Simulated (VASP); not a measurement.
Set up this calculation in VASP 6.6.1, as the native input.

| Quantity | Value |
| --- | --- |
| Task | single point |
| Functional | PBE |
| Potentials or basis | VASP PAW PBE potentials, release 64 (Ge_d, P) |
| Cutoff | 520 eV |
| k mesh | 6 × 6 × 6 |
| Occupations | gaussian, width 0.2 eV |
| Spin | no spin polarisation |
| Dipole correction | no |
| Further INCAR settings | ALGO = Normal; EDIFF = 1e-07; NBANDS = 44 |

The structure of Ge3P5 lies in POSCAR:

```
Ge3P5
1.0
    3.6074442279      2.0827588961      3.1642558414
   -3.6074442279      2.0827588961      3.1642558414
    0.0000000000     -4.1655177921      3.1642558414
Ge P
3 5
Direct
    0.7714873762      0.2623139407      0.2623139407
    0.2623139407      0.7714873762      0.2623139407
    0.2623139407      0.2623139407      0.7714873762
    0.7389729639      0.7389729639      0.2092689150
    0.2371722727      0.2371722727      0.2371722727
    0.7794976269      0.7794976269      0.7794976269
    0.7389729639      0.2092689150      0.7389729639
    0.2092689150      0.7389729639      0.7389729639
```

These files were run (other wordings do the same):

INCAR

```
SYSTEM = Ge3P5
  ALGO = Normal
  EDIFF = 1E-7
  ENCUT = 520
  GGA = PE
  ISIF = 2
  ISMEAR = 0
  LASPH = .True.
  LCHARG = .True.
  LELF = .True.
  LREAL = .False.
  LVHAR = .True.
  LWAVE = .False.
  NBANDS = 44
  NELM = 60
  PREC = Accurate
  SIGMA = 0.2
```

KPOINTS

```
k-points
0
Gamma
  6 6 6
  0 0 0
```

Potentials or basis: VASP PAW PBE potentials, release 64 (Ge_d, P).

Launch:

```sh
$ cat potpaw_PBE.64/Ge_d/POTCAR potpaw_PBE.64/P/POTCAR > POTCAR
$ mpirun -np 1 vasp_std > vasp.out
```

It gave:

| Item | Value |
| --- | --- |
| Pressure | 0.0 GPa |
| Largest force | 0.055 eV/Å |
| Band gap on the k mesh | zero (an odd number of electrons rules out a gap without spin polarisation) |

Caveat: an odd number of electrons without spin polarisation forces a metal; a magnetic or distorted state may lie lower.

Run time: 110 s on 1 thread of Intel(R) Xeon(R) 6975P-C (Granite Rapids), with other jobs on the host, peak memory 0.31 GiB.
